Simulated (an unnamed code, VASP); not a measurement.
Cu: VASP beside the unnamed code

File INCAR:

```
SYSTEM = Cu
PREC = Accurate
ENCUT = 600
EDIFF = 1E-7
ISMEAR = 0
SIGMA = 0.1
LREAL = .False.
LASPH = .True.
NELM = 120
ALGO = Normal
ISIF = 3
LWAVE = .False.
LCHARG = .False.
GGA = PS
IBRION = 2
NSW = 80
EDIFFG = -0.05
GGA_COMPAT = .False.
NELMIN = 4
```

Contents of KPOINTS:

```
Automatic mesh
0
Gamma
  12 12 4
  0 0 0
```

POSCAR

```
Cu
1.0
    2.7757455596      0.0000000000      0.0000000000
   -1.3878727798      2.4038661691      0.0000000000
    0.0000000000      0.0000000000      5.2892916390
Cu
2
Direct
    0.3333333333      0.6666666667      0.2500000000
    0.6666666667      0.3333333333      0.7500000000
```

Input for the unnamed code:

```yaml
crystal:
  lattice:
    - [2.7757455596, 0.0, 0.0]
    - [-1.3878727798, 2.4038661691, 0.0]
    - [0.0, 0.0, 5.289291639]
  atoms:
    - { symbol: Cu, position: [0.3333333333, 0.6666666667, 0.25] }
    - { symbol: Cu, position: [0.6666666667, 0.3333333333, 0.75] }
basis:
  ecutwfc: 420
kpoints:
  mp_grid: { grid: [12, 12, 4] }
hamiltonian:
  xc: pbesol
scf:
  occupations: { method: gaussian, width: 0.1 }
output:
  forces: true
  stress: true
  eigenvalues: true
relax:
  adjacent_minimum: "off"
  f_tol: 0.05
  max_steps: 60
  cell: { stress_tol: 0.5 }
```

Alike in both runs: task relaxation of cell and atoms; functional PBEsol; k mesh 12 × 12 × 4; occupations gaussian, width 0.1 eV; no spin polarisation.

|  | VASP | unnamed code |
| --- | --- | --- |
| version | VASP 6.6.1 | unnamed code |
| potentials or method | VASP PAW PBE potentials, release 64 (Cu), cutoff 600 eV | scalar-relativistic, plane waves, PAW |
| valence electrons in the cell | 22 | 38 |

```tsv
	VASP	unnamed code	unnamed code less VASP
gap on the k mesh at the Fermi level, each at its own relaxed structure (eV)	none	none	-
relaxed volume (Å³/atom)	11.35	11.31	-0.043
relaxed cell length with the largest relative difference (Å)	4.123	4.116	-0.0066
```

VASP's potentials were made for PBE, not for PBEsol. A gap of «none» marks a metal or a gap that the smearing closes. VASP's potentials hold 22 valence electrons a cell and the unnamed code's 38, so a difference there can come from the potentials and not from the codes.

Noted on VASP's run: the volume moved by over 15 %.

Time and hardware:

- unnamed code: 23 s of wall time on 1 thread of an Arm Neoverse V1, started by `dft run input.yaml --threads 1 --pin off --max-ram 2560MiB --backend cpu --events-out ev --progress --plain --runs-dir out`.

Each run was timed once on a host shared with other jobs, which can slow it. The unnamed code's time covers its whole relaxation, of 9 steps. The unnamed code was a development build.
